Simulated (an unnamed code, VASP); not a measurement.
**BaTiO3 in VASP and in the unnamed code**

Contents of POSCAR:

```
BaTiO3
1.0
    0.0000000000      2.8579801945     -2.8741509136
   -3.9633322398      0.0000000000      0.0000000000
    0.0000000000      8.3612109573      8.4109199865
Ba Ti O
3 3 9
Direct
    0.9921288495      0.0000000000      0.9429186458
    0.9918434040      0.0000000000      0.2593879203
    0.9919861268      0.0000000000      0.6011532831
    0.4762184726      0.5000000000      0.0938216692
    0.4763611954      0.5000000000      0.4355870320
    0.4765039181      0.5000000000      0.7773523947
    0.5098375136      1.0000000000      0.0823302054
    0.5099802363      1.0000000000      0.4240955682
    0.5101229590      1.0000000000      0.7658609309
    0.0200275521      0.5000000000      0.0836061102
    0.0201702748      0.5000000000      0.4253714729
    0.0203129975      0.5000000000      0.7671368357
    0.5061741437      0.5000000000      0.2497304667
    0.5063168665      0.5000000000      0.5914958294
    0.5064595892      0.5000000000      0.9332611922
```

Contents of INCAR.step1:

```
PREC = Accurate
ENCUT = 520
ISMEAR = 0
SIGMA = 0.05
LREAL = Auto
LASPH = True
NELM = 80
NBANDS = 73
GGA = PE
ALGO = Normal
EDIFF = 1E-4
LWAVE = True
LCHARG = False
```

The input INCAR.step2:

```
PREC = Accurate
ENCUT = 520
EDIFF = 1E-7
ISMEAR = 0
SIGMA = 0.05
LREAL = Auto
LASPH = True
NELM = 80
ALGO = Normal
ISIF = 2
LWAVE = False
LCHARG = False
METAGGA = R2SCAN
LMIXTAU = True
NBANDS = 73
ISTART = 1
```

The input KPOINTS:

```
regular mesh
0
Gamma
  6 6 2
```

Input for the unnamed code:

```yaml
crystal:
  lattice:
    - [0.0, 2.8579801945, -2.8741509136]
    - [-3.9633322398, 0.0, 0.0]
    - [0.0, 8.3612109573, 8.4109199865]
  atoms:
    - { symbol: Ba, position: [0.9921288495, 0.0, 0.9429186458] }
    - { symbol: Ba, position: [0.991843404, 0.0, 0.2593879203] }
    - { symbol: Ba, position: [0.9919861268, 0.0, 0.6011532831] }
    - { symbol: Ti, position: [0.4762184726, 0.5, 0.0938216692] }
    - { symbol: Ti, position: [0.4763611954, 0.5, 0.435587032] }
    - { symbol: Ti, position: [0.4765039181, 0.5, 0.7773523947] }
    - { symbol: O, position: [0.5098375136, 1.0, 0.0823302054] }
    - { symbol: O, position: [0.5099802363, 1.0, 0.4240955682] }
    - { symbol: O, position: [0.510122959, 1.0, 0.7658609309] }
    - { symbol: O, position: [0.0200275521, 0.5, 0.0836061102] }
    - { symbol: O, position: [0.0201702748, 0.5, 0.4253714729] }
    - { symbol: O, position: [0.0203129975, 0.5, 0.7671368357] }
    - { symbol: O, position: [0.5061741437, 0.5, 0.2497304667] }
    - { symbol: O, position: [0.5063168665, 0.5, 0.5914958294] }
    - { symbol: O, position: [0.5064595892, 0.5, 0.9332611922] }
basis:
  ecutwfc: 500
kpoints:
  mp_grid: { grid: [6, 6, 2] }
hamiltonian:
  xc: r2scan
scf:
  occupations: { method: gaussian, width: 0.05 }
output:
  forces: true
  stress: true
  eigenvalues: true
```

Alike in both runs: task single point; functional r2SCAN; k mesh 6 × 6 × 2; occupations gaussian, width 0.05 eV; no spin polarisation.

```csv
,VASP,unnamed code
version,VASP 6.6.1,unnamed code
potentials or method,"VASP PAW PBE potentials, release 64 (Ba_sv, Ti_sv, O)","scalar-relativistic, plane waves, PAW"
plane-wave cutoff (eV),520,500
valence electrons in the cell,120,120
```

The unnamed code gave:

* gap on the k mesh at the Fermi level (eV): 2.53
* least direct gap on the mesh (eV): 2.94
* pressure (GPa): 4.9
* traceless stress, the component that is largest in VASP (GPa): 2.61
* rms of the force components (eV/Å): 0.479

**Question.** Estimate VASP's values.

**Answer.** gap on the k mesh at the Fermi level (eV): 2.51; least direct gap on the mesh (eV): 2.96; pressure (GPa): 7.1; traceless stress, the component that is largest in VASP (GPa): 2.67; rms of the force components (eV/Å): 0.508.

VASP's potentials were made for PBE, not for r2SCAN. Atom by atom the forces differ by 0.067 eV/Å (rms over components). The functional is the same, so the differences come from potentials, cutoffs and numerics.

Neither program's run includes spin-orbit coupling.

Time and hardware:

- unnamed code: 42 s of wall time on 2 threads of an Intel Xeon at 2.7 GHz, started by `dft run input.yaml --threads 2 --pin off --max-ram 5120MiB --backend cpu --events-out ev --progress --plain --runs-dir out`.

Each time is that of a single run on a host shared with other jobs, which can slow it. A run may also have computed things that aren't shown. The unnamed code was a development build.
